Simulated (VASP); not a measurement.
# Si16B (a cell with a defect) in VASP: single point with PBE+D3(BJ)

Aim: the single point of Si16B (a cell with a defect) with PBE+D3(BJ).

Everything below comes from runs of VASP 6.6.1. Logs are shortened: lines on timing, memory, paths and dates and some standing lists are left out, and cuts for length are marked.

**1. The cell of the first run**

The cell holds a defect, 17 atoms: a = 7.679 Å, b = 7.679 Å, c = 7.679 Å, α = 60.00°, β = 60.00°, γ = 60.00°.

**2. Single point, PBE+D3(BJ), collinear spin**

Contents of INCAR:

```
  PREC = Accurate
  ENCUT = 420
  EDIFF = 1E-6
  ISMEAR = -1
  SIGMA = 0.02
  LREAL = F
  LASPH = T
  NELM = 200
  ALGO = Normal
  ISIF = 2
  LWAVE = F
  LCHARG = F
  ISPIN = 2
  MAGMOM = 0 0 0 0 0 0 0 0 0 0 0 0 0 0 0 0 1
  LORBIT = 11
  GGA = PE
  IVDW = 12
  NBANDS = 52
  GGA_COMPAT = F
```

Contents of KPOINTS:

```
Automatic mesh
0
Gamma
  2 2 2
```

Contents of POSCAR:

```
Si16B
1.0
    0.0000000000      5.4300000000      5.4300000000
    5.4300000000      0.0000000000      5.4300000000
    5.4300000000      5.4300000000      0.0000000000
Si B
16 1
Direct
    0.0276979742     -0.0065930018     -0.0560405157
    0.0315193370      0.2116666667      0.0868600368
   -0.0056261510      0.0639318600      0.4798434622
    0.2072007366      0.1610681400      0.5774401473
   -0.0282688766      0.5653406998     -0.0036095764
    0.1676795580      0.6042725599      0.1376979742
   -0.0014548803      0.5273480663      0.4902578269
    0.0805801105      0.7119429098      0.6027900552
    0.4545580110      0.0233057090      0.0308931860
    0.6729834254      0.0472375691      0.1374953959
    0.5646224678     -0.0542357274      0.4997974217
    0.6536003683      0.2005064457      0.6831031308
    0.5528637201      0.4647790055      0.0472651934
    0.5782596685      0.6788858195      0.1478545120
    0.4208747698      0.3621639042      0.4554788214
    0.6099355433      0.5519797422      0.6334898711
    0.4013812155      0.5873480663      0.5023941068
```

Potentials or basis: VASP PAW PBE potentials, release 64 (Si, B).

Command:

```
> cat potpaw_PBE.64/Si/POTCAR potpaw_PBE.64/B/POTCAR > POTCAR
> mpirun -np 1 vasp_std > vasp.out
```

OUTCAR:

```text
PREC = Accurate
   ENCUT = 420
   EDIFF = 1E-6
   ISMEAR = -1
   LREAL = F
   LASPH = T
   NELM = 200
   ISIF = 2
   ISPIN = 2
   LORBIT = 11
   GGA = PE
   IVDW = 12
 IVDW          = 12

 ion  position               nearest neighbor table
   1  0.028  0.993  0.944-  10 2.29   4 2.40   2 2.44   6 2.50
   2  0.032  0.212  0.087-   5 2.29   1 2.44   3 2.55   9 2.71
   3  0.994  0.064  0.480-   8 2.22  12 2.28   2 2.55   4 2.61
   4  0.207  0.161  0.577-  11 2.33  15 2.35   7 2.37   1 2.40   3 2.61
   5  0.972  0.565  0.996-   2 2.29   6 2.44  14 2.47   8 2.47
   6  0.168  0.604  0.138-   7 2.24  13 2.43   5 2.44   1 2.50  15 3.13
   7  0.999  0.527  0.490-   6 2.24   4 2.37   8 2.41  16 2.55  15 2.75
   8  0.081  0.712  0.603-  17 2.01   3 2.22   7 2.41   5 2.47  15 2.90
   9  0.455  0.023  0.031-  14 2.16  10 2.31  12 2.38   2 2.71
  10  0.673  0.047  0.137-  11 2.28   1 2.29   9 2.31  13 2.66  12 3.13
  11  0.565  0.946  0.500-  10 2.28   4 2.33  16 2.55  15 2.70
  12  0.654  0.201  0.683-   3 2.28   9 2.38  16 2.40  15 2.55  10 3.13
  13  0.553  0.465  0.047-  14 2.25   6 2.43  15 2.57  10 2.66  16 2.74
  14  0.578  0.679  0.148-   9 2.16  13 2.25  17 2.26   5 2.47  15 2.70
  15  0.421  0.362  0.455-  17 1.86   4 2.35  12 2.55  13 2.57  14 2.70  11 2.70   7 2.75   8 2.90
                             6 3.13
  16  0.610  0.552  0.633-  17 2.13  12 2.40   7 2.55  11 2.55  13 2.74
  17  0.401  0.587  0.502-  15 1.86   8 2.01  16 2.13  14 2.26

  LATTYP: Found a face centered cubic cell.
 ALAT       =    10.8600000000

  Lattice vectors:

 A1 = (   0.0000000000,   5.4300000000,   5.4300000000)
 A2 = (   5.4300000000,   0.0000000000,   5.4300000000)
 A3 = (   5.4300000000,   5.4300000000,   0.0000000000)

Analysis of symmetry for initial positions (statically):
=====================================================================
 Subroutine PRICEL returns:
 Original cell was already a primitive cell.

 Routine SETGRP: Setting up the symmetry group for a
 face centered cubic supercell.

 Subroutine GETGRP returns: Found  1 space group operations
 (whereof  1 operations were pure point group operations)
 out of a pool of 48 trial point group operations.

The static configuration has the point symmetry C_1 .

Analysis of symmetry for dynamics (positions and initial velocities):
=====================================================================
 Subroutine PRICEL returns:
 Original cell was already a primitive cell.

 Routine SETGRP: Setting up the symmetry group for a
 face centered cubic supercell.

 Subroutine GETGRP returns: Found  1 space group operations
 (whereof  1 operations were pure point group operations)
 out of a pool of 48 trial point group operations.

The dynamic configuration has the point symmetry C_1 .

Analysis of structural, dynamic, and magnetic symmetry:
=====================================================================
 Subroutine PRICEL returns:
 Original cell was already a primitive cell.

 Routine SETGRP: Setting up the symmetry group for a
 face centered cubic supercell.

 Subroutine GETGRP returns: Found  1 space group operations
 (whereof  1 operations were pure point group operations)
 out of a pool of 48 trial point group operations.

The overall configuration has the point symmetry C_1 .

 Subroutine INISYM returns: Found  1 space group operations
 (whereof  1 operations are pure point group operations),
 and found     1 'primitive' translations

----------------------------------------------------------------------------------------

                                     Primitive cell

  volume of cell :     320.2060

  direct lattice vectors                    reciprocal lattice vectors
     0.000000000  5.430000000  5.430000000    -0.092081031  0.092081031  0.092081031
     5.430000000  0.000000000  5.430000000     0.092081031 -0.092081031  0.092081031
     5.430000000  5.430000000  0.000000000     0.092081031  0.092081031 -0.092081031

  length of vectors
     7.679179644  7.679179644  7.679179644     0.159489025  0.159489025  0.159489025

  position of ions in fractional coordinates (direct lattice)
     0.027697974  0.993406998  0.943959484
     0.031519337  0.211666667  0.086860037
     0.994373849  0.063931860  0.479843462
     0.207200737  0.161068140  0.577440147
[... 77 lines left out ...]
   NGXF,Y,Z  is equivalent  to a cutoff of  23.38, 23.38, 23.38 a.u.
 SYSTEM =  unknown system
   PREC   = accura    normal or accurate (medium, high low for compatibility)
   ISTART =      0    job   : 0-new  1-cont  2-samecut
   ICHARG =      2    charge: 1-file 2-atom 10-const
   ISPIN  =      2    spin polarized calculation?
   LNONCOLLINEAR =      F non collinear calculations
   LSORBIT =      F    spin-orbit coupling
   LASPH  =      T    aspherical Exc in radial PAW
   ENCUT  =  420.0 eV  30.87 Ry    5.56 a.u.  12.83 12.83 12.83*2*pi/ulx,y,z
   NELM   =    200;   NELMIN=  2; NELMDL= -5     # of ELM steps
   EDIFF  = 0.1E-05   stopping-criterion for ELM
   LREAL  =      F    real-space projection
   EDIFFG = 0.1E-04   stopping-criterion for IOM
   NSW    =      0    number of steps for IOM
   IBRION =     -1    ionic relax: 0-MD 1-quasi-New 2-CG
   NFREE  =      0    steps in history (QN), initial steepest desc. (CG)
   ISIF   =      2    stress and relaxation
   ISYM   =      2    0-nonsym 1-usesym 2-fastsym
   POTIM  = 0.5000    time-step for ionic-motion
   TEBEG  =    0.0;   TEEND  =   0.0 temperature during run
   PSTRESS=    0.0 pullay stress
   NELECT =      67.0000    total number of electrons
   NUPDOWN=      -1.0000    fix difference up-down
   EMIN   =  10.00;   EMAX   =-10.00  energy-range for DOS
   EFERMI =   0.00;   METHOD = LEGACY
   ISMEAR =    -1;   SIGMA  =   0.02  broadening in eV -4-tet -1-fermi 0-gaus
   EFERMI_NEDOS =   21; number of points for ismear=-14 and -15
   IALGO  =     38    algorithm
   IMIX   =      4    mixing-type and parameters
     AMIX     =   0.40;   BMIX     =  1.00
     AMIX_MAG =   1.60;   BMIX_MAG =  1.00
  volume/ion in A,a.u.               =      18.84       127.11
  Fermi-wavevector in a.u.,A,eV,Ry     =   0.971904  1.836632 12.852022  0.944597
  Thomas-Fermi vector in A             =   2.102159
   LORBIT       =     11    0 simple, 1 ext, 2 COOP (PROOUT), +10 PAW based schemes
   GGA     = PE    functional components
   LHFCALC =     F    Hartree Fock is set to
   AEXX    =    0.0000 exact exchange contribution
   IVDW    =    12    specifies the selected vdW correction
   LEPSILON=     F    determine dielectric tensor
   LRPA    =     F    only Hartree local field effects (RPA)
 spin polarized calculation
  energy-cutoff  :      420.00
  volume of cell :      320.21
 maximum number of plane-waves:      6314
 NGX is ok and might be reduce to    54

 number of electron      67.0000000 magnetization       0.0684747

 number of electron      67.0000000 magnetization      -0.0000121

 Free energy of the ion-electron system (eV)
  ---------------------------------------------------
  ext. energy  EPLUGINS =         0.00000000
  ---------------------------------------------------
  free energy    TOTEN  =       -85.04359142 eV

  energy without entropy =      -85.03526519  energy(sigma->0) =      -85.03942831

 E-fermi :   6.1877     XC(G=0):  -9.6607

 val. band max:        6.1651801665   @ k =   0.5000   0.5000   0.0000
 cond. band min:       6.2031600815   @ k =   0.0000   0.0000   0.0000
 fundamental gap:      0.0379799149
 Fermi energy:         6.1877343322

 spin component 1

 k-point     1 :       0.0000    0.0000    0.0000
  band No.  band energies     occupation
      1      -6.4566      1.00000
      2      -4.2003      1.00000
      3      -4.0795      1.00000
      4      -3.6600      1.00000
      5      -3.6322      1.00000
      6      -2.7471      1.00000
[... 373 lines left out ...]
     44       9.4954      0.00000
     45       9.7398      0.00000
 Fermi energy:         6.1877343322

 spin component 2

 k-point     1 :       0.0000    0.0000    0.0000
  band No.  band energies     occupation
      1      -6.4566      1.00000
      2      -4.2003      1.00000
      3      -4.0795      1.00000
      4      -3.6600      1.00000
      5      -3.6322      1.00000
      6      -2.7471      1.00000
[... 373 lines left out ...]
     44       9.4954      0.00000
     45       9.7398      0.00000
 [bands above 45 left out]

------------------------ aborting loop because EDIFF is reached ----------------------------------------

 Edisp (eV)   -5.38351

 E8    (eV) :    -2.2098

  FORCE on cell =-STRESS in cart. coord.  units (eV):
  Direction    XX          YY          ZZ          XY          YZ          ZX
  --------------------------------------------------------------------------------------
  -------------------------------------------------------------------------------------
  Total       4.26401    -5.69378    -2.36778    -3.72681    -2.76632     5.92708
  in kB      21.33534   -28.48930   -11.84738   -18.64739   -13.84151    29.65665
  external pressure =       -6.33 kB  Pullay stress =        0.00 kB

 VOLUME and BASIS-vectors are now :
 -----------------------------------------------------------------------------
  energy-cutoff  :      420.00
  volume of cell :      320.21
      direct lattice vectors                 reciprocal lattice vectors
     0.000000000  5.430000000  5.430000000    -0.092081031  0.092081031  0.092081031
     5.430000000  0.000000000  5.430000000     0.092081031 -0.092081031  0.092081031
     5.430000000  5.430000000  0.000000000     0.092081031  0.092081031 -0.092081031

 POSITION                                       TOTAL-FORCE (eV/Angst)
 -----------------------------------------------------------------------------------
     10.51990      5.27610      5.54460        -0.014593      1.269747      0.467038
      1.62100      0.64280      1.32050        -0.575404      1.852498     -0.372738
      2.95270      8.00500      5.74660        -0.085584     -1.035959      1.623317
      4.01010      4.26060      1.99970        -0.181500     -0.789908     -2.132531
      8.48020     10.68690      8.34630         0.394064     -0.426620      0.374107
      4.02890      1.65820      4.19170        -0.845898     -1.463856      1.194587
[... 9 lines left out ...]
      6.43710      6.75180      6.30920         0.610548      0.477949      0.607311
      5.91730      4.90750      5.36880         0.999494      0.651994      2.431197
 -----------------------------------------------------------------------------------
    total drift:                               -0.000035      0.000103      0.000083

  FREE ENERGIE OF THE ION-ELECTRON SYSTEM (eV)
  ---------------------------------------------------
  free  energy   TOTEN  =       -90.4271060407 eV

  energy  without entropy=      -90.4187798061  energy(sigma->0) =      -90.42294292

 total charge

# of ion       s       p       d       tot
------------------------------------------
    1        0.763   0.876   0.000   1.638
    2        0.777   0.832   0.000   1.608
    3        0.775   0.881   0.000   1.657
    4        0.755   0.910   0.000   1.664
    5        0.757   0.878   0.000   1.636
    6        0.763   0.893   0.000   1.656
[... 9 lines left out ...]
   16        0.763   0.822   0.000   1.584
   17        0.714   1.150   0.000   1.864
--------------------------------------------------
tot         13.124  15.137   0.000  28.261

 magnetization (x)

# of ion       s       p       d       tot
------------------------------------------
    1       -0.000   0.000   0.000   0.000
    2       -0.000   0.000   0.000  -0.000
    3        0.000   0.000   0.000   0.000
    4       -0.000  -0.000   0.000  -0.000
    5       -0.000  -0.000   0.000  -0.000
    6        0.000  -0.000   0.000  -0.000
[... 9 lines left out ...]
   16        0.000   0.000   0.000   0.000
   17       -0.000  -0.000   0.000  -0.000
--------------------------------------------------
tot         -0.000  -0.000   0.000  -0.000
```

Run time: 10 min. Hardware: 1 thread of Intel Xeon 8481C, shared host; peak memory 0.57 GiB.

Results:

* Free energy: -90.4271 eV
* Pressure: -0.6 GPa
* Largest force: 2.862 eV/Å
* Net moment: 0.00 μB per cell
* Valence electrons inside the program's atomic spheres: Si 1.64, 1.61, 1.66, 1.68, 1.69, 1.67, 1.63, 1.58 (each value once); B 1.86
* Dispersion energy per atom: -0.317 eV

Forces in eV/Å, atoms in the order of the input:
```
Si  -0.015  1.270  0.467
Si  -0.575  1.852 -0.373
Si  -0.086 -1.036  1.623
Si  -0.181 -0.790 -2.133
Si   0.394 -0.427  0.374
Si  -0.846 -1.464  1.195
Si   1.333 -0.349 -1.170
Si  -0.166  1.142 -1.506
Si   1.238 -2.330  1.109
Si   0.846 -1.198  0.581
Si   0.219  1.298 -0.211
Si   0.185 -0.833 -0.717
Si  -1.450 -1.196 -1.780
Si  -0.353  2.265 -0.318
Si  -2.153  0.664 -0.181
Si   0.611  0.478  0.607
B    0.999  0.652  2.431
```

Stress tensor (GPa, compression positive):
```
 2.13 -1.86  2.97
-1.86 -2.85 -1.38
 2.97 -1.38 -1.18
```

Levels at points of the mesh, in eV from the Fermi level:
Spin up:
```
           k point  band 31  band 32  band 33  band 34  band 35  band 36
(0.00, 0.00, 0.00)    -0.75    -0.51    -0.21     0.02     0.19     0.37
(0.50, 0.00, 0.00)    -0.70    -0.61    -0.50    -0.10     0.40     0.56
(0.00, 0.50, 0.00)    -1.17    -0.63    -0.15     0.25     0.61     0.99
(0.00, 0.00, 0.50)    -1.01    -0.86    -0.46    -0.15     0.29     0.52
(0.50, 0.50, 0.50)    -0.95    -0.54    -0.28    -0.05     0.13     0.60
(0.50, 0.50, 0.00)    -1.14    -0.66    -0.52    -0.02     0.37     1.05
(0.00, 0.50, 0.50)    -1.16    -0.83    -0.16     0.13     0.49     0.86
(0.50, 0.00, 0.50)    -0.97    -0.91    -0.60     0.08     0.75     0.94
```
Spin down:
| k point | band 31 | band 32 | band 33 | band 34 | band 35 | band 36 |
| --- | --- | --- | --- | --- | --- | --- |
| (0.00, 0.00, 0.00) | -0.75 | -0.51 | -0.21 | 0.02 | 0.19 | 0.37 |
| (0.50, 0.00, 0.00) | -0.70 | -0.61 | -0.50 | -0.10 | 0.40 | 0.56 |
| (0.00, 0.50, 0.00) | -1.17 | -0.63 | -0.15 | 0.25 | 0.61 | 0.99 |
| (0.00, 0.00, 0.50) | -1.01 | -0.86 | -0.46 | -0.15 | 0.29 | 0.52 |
| (0.50, 0.50, 0.50) | -0.95 | -0.54 | -0.28 | -0.05 | 0.13 | 0.60 |
| (0.50, 0.50, 0.00) | -1.14 | -0.66 | -0.52 | -0.02 | 0.37 | 1.05 |
| (0.00, 0.50, 0.50) | -1.16 | -0.83 | -0.16 | 0.13 | 0.49 | 0.86 |
| (0.50, 0.00, 0.50) | -0.97 | -0.91 | -0.60 | 0.08 | 0.75 | 0.94 |

Caveat: the k points lie up to 0.50 Å⁻¹ apart; the atoms stand as in a frame of molecular dynamics.
